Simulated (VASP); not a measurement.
# Ru2C5 (I4/mmm) in VASP: notebook

Runs on Ru2C5. Level: PBE. Tasks: single point.

All numbers are computed with VASP 6.6.1; they aren't measurements. Logs are shortened: lines on timing, memory, paths and dates and some standing lists are left out, and cuts for length are marked.

### 1 The cell of the first run

Symmetry: I4/mmm, No. 139, tetragonal system. Conventional cell: a = 3.840 Å, b = 3.840 Å, c = 10.450 Å, α = 90.00°, β = 90.00°, γ = 90.00°. Ru (site symmetry -4m2) has 2 C at 1.95 Å within 2.6 Å. C (site symmetry 2mm) has 1 C at 1.33 Å within 1.8 Å. C (site symmetry 4/mmm) has 8 C at 2.03 Å within 2.7 Å.

The cell was generated, and may not be a known phase.

### 2 Single point, PBE

INCAR reads:

```
PREC = Accurate
ENCUT = 600
EDIFF = 1E-6
ISMEAR = 0
SIGMA = 0.2
LREAL = False
LASPH = True
NELM = 120
ALGO = Normal
ISIF = 2
LWAVE = False
LCHARG = True
GGA = PE
LELF = True
LVHAR = True
NBANDS = 33
GGA_COMPAT = False
```

KPOINTS reads:

```
Automatic mesh
0
Gamma
  5 5 5
```

POSCAR reads:

```
Ru2C5
1.0
   -1.9198621418      1.9198621418      5.2247660002
    1.9198621418     -1.9198621418      5.2247660002
    1.9198621418      1.9198621418     -5.2247660002
Ru C
2 5
Direct
    0.7500000000      0.2500000000      0.5000000000
    0.2500000000      0.7500000000      0.5000000000
    0.0636741677      0.5636741677      0.5000000000
    0.5636741677      0.0636741677      0.5000000000
    0.9363258323      0.4363258323      0.5000000000
    0.4363258323      0.9363258323      0.5000000000
    0.5000000000      0.5000000000      0.0000000000
```

Potentials or basis: VASP PAW PBE potentials, release 64 (Ru_pv, C).

Launch:

```
$ cat potpaw_PBE.64/Ru_pv/POTCAR potpaw_PBE.64/C/POTCAR > POTCAR
$ mpirun -np 1 vasp_std > vasp.out
```

OUTCAR:

```text
PREC = Accurate
   ENCUT = 600
   EDIFF = 1E-6
   ISMEAR = 0
   LREAL = False
   LASPH = True
   NELM = 120
   ISIF = 2
   GGA = PE

 ion  position               nearest neighbor table
   1  0.750  0.250  0.500-   4 1.95   5 1.95   2 2.72   2 2.72   2 2.72   2 2.72
   2  0.250  0.750  0.500-   3 1.95   6 1.95   1 2.72   1 2.72   1 2.72   1 2.72
   3  0.064  0.564  0.500-   5 1.33   2 1.95   7 2.03   7 2.03
   4  0.564  0.064  0.500-   6 1.33   1 1.95   7 2.03   7 2.03
   5  0.936  0.436  0.500-   3 1.33   1 1.95   7 2.03   7 2.03
   6  0.436  0.936  0.500-   4 1.33   2 1.95   7 2.03   7 2.03
   7  0.500  0.500  0.000-   3 2.03   4 2.03   5 2.03   6 2.03   3 2.03   4 2.03   6 2.03   5 2.03

  LATTYP: Found a body centered tetragonal cell.
 ALAT       =     3.8397242836
 C/A-ratio  =     2.7214276934

  Lattice vectors:

 A1 = (  -1.9198621418,   1.9198621418,   5.2247660002)
 A2 = (   1.9198621418,  -1.9198621418,   5.2247660002)
 A3 = (   1.9198621418,   1.9198621418,  -5.2247660002)

Analysis of symmetry for initial positions (statically):
=====================================================================
 Subroutine PRICEL returns:
 Original cell was already a primitive cell.

 Routine SETGRP: Setting up the symmetry group for a
 body centered tetragonal supercell.

 Subroutine GETGRP returns: Found 16 space group operations
 (whereof 16 operations were pure point group operations)
 out of a pool of 16 trial point group operations.

The static configuration has the point symmetry D_4h.

Analysis of symmetry for dynamics (positions and initial velocities):
=====================================================================
 Subroutine PRICEL returns:
 Original cell was already a primitive cell.

 Routine SETGRP: Setting up the symmetry group for a
 body centered tetragonal supercell.

 Subroutine GETGRP returns: Found 16 space group operations
 (whereof 16 operations were pure point group operations)
 out of a pool of 16 trial point group operations.

The dynamic configuration has the point symmetry D_4h.

 Subroutine INISYM returns: Found 16 space group operations
 (whereof 16 operations are pure point group operations),
 and found     1 'primitive' translations

----------------------------------------------------------------------------------------

                                     Primitive cell
[... 96 lines left out ...]
   EDIFFG = 0.1E-04   stopping-criterion for IOM
   NSW    =      0    number of steps for IOM
   IBRION =     -1    ionic relax: 0-MD 1-quasi-New 2-CG
   NFREE  =      0    steps in history (QN), initial steepest desc. (CG)
   ISIF   =      2    stress and relaxation
   ISYM   =      2    0-nonsym 1-usesym 2-fastsym
   POTIM  = 0.5000    time-step for ionic-motion
   TEBEG  =    0.0;   TEEND  =   0.0 temperature during run
   PSTRESS=    0.0 pullay stress
   NELECT =      48.0000    total number of electrons
   NUPDOWN=      -1.0000    fix difference up-down
   EMIN   =  10.00;   EMAX   =-10.00  energy-range for DOS
   EFERMI =   0.00;   METHOD = LEGACY
   ISMEAR =     0;   SIGMA  =   0.20  broadening in eV -4-tet -1-fermi 0-gaus
   EFERMI_NEDOS =   21; number of points for ismear=-14 and -15
   IALGO  =     38    algorithm
   IMIX   =      4    mixing-type and parameters
     AMIX     =   0.40;   BMIX     =  1.00
     AMIX_MAG =   1.60;   BMIX_MAG =  1.00
  volume/ion in A,a.u.               =      11.00        74.26
  Fermi-wavevector in a.u.,A,eV,Ry     =   1.398298  2.642399 26.602602  1.955236
  Thomas-Fermi vector in A             =   2.521469
   LORBIT       =      0    0 simple, 1 ext, 2 COOP (PROOUT), +10 PAW based schemes
   GGA     = PE    functional components
   LHFCALC =     F    Hartree Fock is set to
   AEXX    =    0.0000 exact exchange contribution
   IVDW    =     0    specifies the selected vdW correction
   LEPSILON=     F    determine dielectric tensor
   LRPA    =     F    only Hartree local field effects (RPA)
 non-spin polarized calculation
 Gauss-broadening in eV      SIGMA  =   0.20
  energy-cutoff  :      600.00
  volume of cell :       77.03
 maximum number of plane-waves:      2589
   NGX = 23   NGY = 23   NGZ = 23

 number of electron      48.0000003 magnetization

 Free energy of the ion-electron system (eV)
  ---------------------------------------------------
  ext. energy  EPLUGINS =         0.00000000
  ---------------------------------------------------
  free energy    TOTEN  =       -50.10354683 eV

  energy without entropy =      -49.98208120  energy(sigma->0) =      -50.04281401

 E-fermi :   6.5051     XC(G=0): -11.7969

 val. band max:        6.4925400357   @ k =  -0.2000   0.2000   0.0000
 cond. band min:       6.5196253641   @ k =  -0.2000  -0.2000   0.2000
 fundamental gap:      0.0270853284
 Fermi energy:         6.5051228803

 k-point     1 :       0.0000    0.0000    0.0000
  band No.  band energies     occupation
      1     -36.2266      2.00000
      2     -36.1267      2.00000
      3     -36.1152      2.00000
      4     -36.1152      2.00000
      5     -35.6867      2.00000
      6     -35.6867      2.00000
[... 637 lines left out ...]
     32      12.2202      0.00000
     33      13.1636      0.00000

------------------------ aborting loop because EDIFF is reached ----------------------------------------

  FORCE on cell =-STRESS in cart. coord.  units (eV):
  Direction    XX          YY          ZZ          XY          YZ          ZX
  --------------------------------------------------------------------------------------
  -------------------------------------------------------------------------------------
  Total       -0.0690209     -0.0690209      0.0146558      0.0000000      0.0000000     -0.0000000
  in kB       -1.4355699     -1.4355699      0.3048261      0.0000000      0.0000000     -0.0000000
  external PRESSURE =      -0.8554379 kB  Pullay stress =       0.0000000 kB

 VOLUME and BASIS-vectors are now :
 -----------------------------------------------------------------------------
  energy-cutoff  :      600.00
  volume of cell :       77.03
      direct lattice vectors                 reciprocal lattice vectors
    -1.919862142  1.919862142  5.224766000     0.000000000  0.260435366  0.095698066
     1.919862142 -1.919862142  5.224766000     0.260435366  0.000000000  0.095698066
     1.919862142  1.919862142 -5.224766000     0.260435366  0.260435366  0.000000000

 POSITION                                       TOTAL-FORCE (eV/Angst)
 -----------------------------------------------------------------------------------
     -0.00000      1.91986      2.61238         0.000000      0.000000     -0.000000
      1.91986     -0.00000      2.61238         0.000000      0.000000     -0.000000
      1.91986     -0.00000      0.66537        -0.000000     -0.000000      0.080568
     -0.00000      1.91986      0.66537        -0.000000     -0.000000      0.080568
      0.00000      1.91986      4.55940         0.000000      0.000000     -0.080568
      1.91986      0.00000      4.55940        -0.000000     -0.000000     -0.080568
      0.00000      0.00000      5.22477         0.000000      0.000000     -0.000000
 -----------------------------------------------------------------------------------
    total drift:                               -0.000000     -0.000000      0.000000

  FREE ENERGIE OF THE ION-ELECTRON SYSTEM (eV)
  ---------------------------------------------------
  free  energy   TOTEN  =       -50.1035468300 eV

  energy  without entropy=      -49.9820811957  energy(sigma->0) =      -50.04281401
```

Run time: 2.2 min. Hardware: 1 thread of Intel Xeon 8481C, shared host; peak memory 0.33 GiB.

What came out:

- Free energy: -50.1035 eV
- Pressure: -0.1 GPa
- Largest force: 0.081 eV/Å
- Band gap on the k mesh: zero (bands 24 and 25 overlap by 1.19 eV)

Forces on the atoms (eV/Å):
```
Ru   0.000  0.000  0.000
Ru   0.000  0.000  0.000
C    0.000  0.000  0.081
C    0.000  0.000  0.081
C    0.000  0.000 -0.081
C    0.000  0.000 -0.081
C    0.000  0.000  0.000
```

Stress tensor (GPa, compression positive):
```
-0.14  0.00  0.00
 0.00 -0.14  0.00
 0.00  0.00  0.03
```

Levels at points of the mesh, in eV from the Fermi level:
```csv
k point,band 20,band 21,band 22,band 23,band 24,band 25,band 26,band 27,band 28,band 29
"(0.00, 0.00, 0.00)",-1.40,-0.62,-0.62,-0.51,-0.51,1.01,1.01,1.20,1.39,2.50
```

### 3 Single point, PBE

This run uses another cell than the first one, of 8.51 Å³/atom.

INCAR reads:

```
SYSTEM = Ru2C5
PREC = Accurate
ENCUT = 600
EDIFF = 1E-6
ISMEAR = 0
SIGMA = 0.2
LREAL = .False.
LASPH = .True.
NELM = 120
ALGO = Normal
ISIF = 2
LWAVE = .False.
LCHARG = .False.
GGA = PE
NBANDS = 33
GGA_COMPAT = .False.
```

KPOINTS reads:

```
regular mesh
0
Gamma
  4 4 4
  0 0 0
```

POSCAR reads:

```
Ru2C5
1.0
   -1.9230848867      1.9230848867      4.0263109901
    1.9230848867     -1.9230848867      4.0263109901
    1.9230848867      1.9230848867     -4.0263109901
Ru C
2 5
Direct
    0.2500000000      0.7500000000      0.5000000000
    0.7500000000      0.2500000000      0.5000000000
    0.8033050580      0.8033050580      0.6066101160
    0.1966949420      0.1966949420      0.3933898840
    0.1966949420      0.8033050580      0.0000000000
    0.8033050580      0.1966949420      0.0000000000
    0.5000000000      0.5000000000      0.0000000000
```

Potentials or basis: VASP PAW PBE potentials, release 64 (Ru_pv, C).

Launch:

```
$ cat potpaw_PBE.64/Ru_pv/POTCAR potpaw_PBE.64/C/POTCAR > POTCAR
$ mpirun -np 1 vasp_std > vasp.out
```

OUTCAR:

```text
SYSTEM = Ru2C5
   PREC = Accurate
   ENCUT = 600
   EDIFF = 1E-6
   ISMEAR = 0
   LREAL = .False.
   LASPH = .True.
   NELM = 120
   ISIF = 2
   GGA = PE

 ion  position               nearest neighbor table
   1  0.250  0.750  0.500-   3 2.45   6 2.45   3 2.45   4 2.45   5 2.45   5 2.45   4 2.45   6 2.45
                             2 2.72   2 2.72   2 2.72   2 2.72
   2  0.750  0.250  0.500-   3 2.45   5 2.45   3 2.45   4 2.45   6 2.45   6 2.45   4 2.45   5 2.45
                             1 2.72   1 2.72   1 2.72   1 2.72
   3  0.803  0.803  0.607-   5 1.51   6 1.51   7 1.65   2 2.45   1 2.45   2 2.45   1 2.45
   4  0.197  0.197  0.393-   5 1.51   6 1.51   7 1.65   1 2.45   2 2.45   1 2.45   2 2.45
   5  0.197  0.803  0.000-   3 1.51   4 1.51   7 1.65   1 2.45   2 2.45   1 2.45   2 2.45
   6  0.803  0.197  0.000-   3 1.51   4 1.51   7 1.65   2 2.45   1 2.45   2 2.45   1 2.45
   7  0.500  0.500  0.000-   3 1.65   5 1.65   6 1.65   4 1.65

  LATTYP: Found a body centered tetragonal cell.
 ALAT       =     3.8461697734
 C/A-ratio  =     2.0936730448

  Lattice vectors:

 A1 = (  -1.9230848867,   1.9230848867,   4.0263109901)
 A2 = (   1.9230848867,  -1.9230848867,   4.0263109901)
 A3 = (   1.9230848867,   1.9230848867,  -4.0263109901)

Analysis of symmetry for initial positions (statically):
=====================================================================
 Subroutine PRICEL returns:
 Original cell was already a primitive cell.

 Routine SETGRP: Setting up the symmetry group for a
 body centered tetragonal supercell.

 Subroutine GETGRP returns: Found 16 space group operations
 (whereof 16 operations were pure point group operations)
 out of a pool of 16 trial point group operations.

The static configuration has the point symmetry D_4h.

Analysis of symmetry for dynamics (positions and initial velocities):
=====================================================================
[... 131 lines left out ...]
  Thomas-Fermi vector in A             =   2.631909
   LORBIT       =      0    0 simple, 1 ext, 2 COOP (PROOUT), +10 PAW based schemes
   GGA     = PE    functional components
   LHFCALC =     F    Hartree Fock is set to
   AEXX    =    0.0000 exact exchange contribution
   IVDW    =     0    specifies the selected vdW correction
   LEPSILON=     F    determine dielectric tensor
   LRPA    =     F    only Hartree local field effects (RPA)
 non-spin polarized calculation
 Gauss-broadening in eV      SIGMA  =   0.20
  energy-cutoff  :      600.00
  volume of cell :       59.56
 maximum number of plane-waves:      2017
 NGX is ok and might be reduce to    40

 number of electron      48.0000002 magnetization

 Free energy of the ion-electron system (eV)
  ---------------------------------------------------
  ext. energy  EPLUGINS =         0.00000000
  ---------------------------------------------------
  free energy    TOTEN  =       -51.80641014 eV

  energy without entropy =      -51.66844267  energy(sigma->0) =      -51.73742641

 E-fermi :  10.9255     XC(G=0): -13.3525

 val. band max:       10.9118408705   @ k =   0.5000   0.2500   0.0000
 cond. band min:      10.9429125758   @ k =  -0.2500   0.2500   0.0000
 fundamental gap:      0.0310717053
 Fermi energy:        10.9255087353

 k-point     1 :       0.0000    0.0000    0.0000
  band No.  band energies     occupation
      1     -31.8542      2.00000
      2     -31.8542      2.00000
      3     -31.7388      2.00000
      4     -31.6330      2.00000
      5     -31.4124      2.00000
      6     -31.4124      2.00000
[... 457 lines left out ...]
     32      18.2750      0.00000
     33      18.2750      0.00000

------------------------ aborting loop because EDIFF is reached ----------------------------------------

  FORCE on cell =-STRESS in cart. coord.  units (eV):
  Direction    XX          YY          ZZ          XY          YZ          ZX
  --------------------------------------------------------------------------------------
  -------------------------------------------------------------------------------------
  Total        0.0907402      0.0907402      0.0387848      0.0000000      0.0000000      0.0000000
  in kB        2.4408784      2.4408784      1.0432971      0.0000000      0.0000000      0.0000000
  external PRESSURE =       1.9750179 kB  Pullay stress =       0.0000000 kB

 VOLUME and BASIS-vectors are now :
 -----------------------------------------------------------------------------
  energy-cutoff  :      600.00
  volume of cell :       59.56
      direct lattice vectors                 reciprocal lattice vectors
    -1.923084887  1.923084887  4.026310990     0.000000000  0.259998923  0.124183155
     1.923084887 -1.923084887  4.026310990     0.259998923  0.000000000  0.124183155
     1.923084887  1.923084887 -4.026310990     0.259998923  0.259998923  0.000000000

 POSITION                                       TOTAL-FORCE (eV/Angst)
 -----------------------------------------------------------------------------------
      1.92308     -0.00000      2.01316        -0.000000     -0.000000     -0.000000
     -0.00000      1.92308      2.01316        -0.000000      0.000000     -0.000000
      1.16656      1.16656      4.02631        -0.028514     -0.028514     -0.000000
      0.75652      0.75652      0.00000         0.028514      0.028514      0.000000
      1.16656     -1.16656      4.02631        -0.028514      0.028514     -0.000000
     -1.16656      1.16656      4.02631         0.028514     -0.028514     -0.000000
      0.00000      0.00000      4.02631        -0.000000      0.000000     -0.000000
 -----------------------------------------------------------------------------------
    total drift:                                0.000000     -0.000000     -0.000000

  FREE ENERGIE OF THE ION-ELECTRON SYSTEM (eV)
  ---------------------------------------------------
  free  energy   TOTEN  =       -51.8064101449 eV

  energy  without entropy=      -51.6684426716  energy(sigma->0) =      -51.73742641
```

OSZICAR:

```text
N       E                     dE             d eps       ncg     rms          rms(c)
DAV:   1     0.461326142455E+03    0.46133E+03   -0.29175E+04   858   0.168E+03
DAV:   2    -0.308601927097E+02   -0.49219E+03   -0.47011E+03   958   0.452E+02
DAV:   3    -0.552409112559E+02   -0.24381E+02   -0.23284E+02  1035   0.947E+01
DAV:   4    -0.558262562397E+02   -0.58534E+00   -0.57773E+00  1027   0.134E+01
DAV:   5    -0.558427849395E+02   -0.16529E-01   -0.16513E-01  1124   0.205E+00    0.206E+01
DAV:   6    -0.560017067501E+02   -0.15892E+00   -0.39088E+01  1014   0.364E+01    0.186E+01
DAV:   7    -0.518300878186E+02    0.41716E+01   -0.12476E+01   979   0.247E+01    0.701E+00
DAV:   8    -0.518169784061E+02    0.13109E-01   -0.78865E-01  1023   0.443E+00    0.231E+00
DAV:   9    -0.518071224140E+02    0.98560E-02   -0.67107E-02  1022   0.132E+00    0.899E-01
DAV:  10    -0.518065253248E+02    0.59709E-03   -0.65073E-03  1076   0.438E-01    0.154E-01
DAV:  11    -0.518064185205E+02    0.10680E-03   -0.74366E-04  1017   0.158E-01    0.548E-02
DAV:  12    -0.518064103925E+02    0.81280E-05   -0.66798E-05  1052   0.521E-02    0.227E-02
DAV:  13    -0.518064103893E+02    0.32223E-08   -0.10341E-05  1034   0.180E-02    0.452E-03
DAV:  14    -0.518064101449E+02    0.24441E-06   -0.84150E-07   667   0.570E-03
   1 F= -.51806410E+02 E0= -.51737426E+02  d E =-.137967E+00
```

Run time: 44 s. Hardware: 1 thread of Intel Xeon 8481C, shared host; peak memory 0.24 GiB.

What came out:

| Item | Value |
| --- | --- |
| Free energy | -51.8064 eV |
| Pressure | 0.2 GPa |
| Largest force | 0.040 eV/Å |
| Band gap on the k mesh | zero (bands 24 and 25 overlap by 1.25 eV) |

Forces on the atoms (eV/Å):
```
Ru   0.000  0.000  0.000
Ru   0.000  0.000  0.000
C   -0.029 -0.029  0.000
C    0.029  0.029  0.000
C   -0.029  0.029  0.000
C    0.029 -0.029  0.000
C    0.000  0.000  0.000
```

Stress tensor (GPa, compression positive):
```
0.24 0.00 0.00
0.00 0.24 0.00
0.00 0.00 0.10
```

Levels at points of the mesh, in eV from the Fermi level:
```
           k point  band 22  band 23  band 24  band 25  band 26  band 27
(0.00, 0.00, 0.00)    -1.00    -1.00    -0.64    -0.40    -0.40     0.85
(0.50, 0.00, 0.00)    -1.19    -1.11    -0.78    -0.36     0.91     2.07
(0.50, 0.50, 0.00)    -0.84    -0.66    -0.23     0.10     0.77     1.64
(0.50, 0.50, 0.50)     0.31     0.31     0.85     1.23     1.26     2.16
```

Caveat: the k points lie up to 0.45 Å⁻¹ apart, too coarse for converged energies and pressures of a metal.

The gap in the log of VASP goes by the Fermi energy; the results here count the filled bands.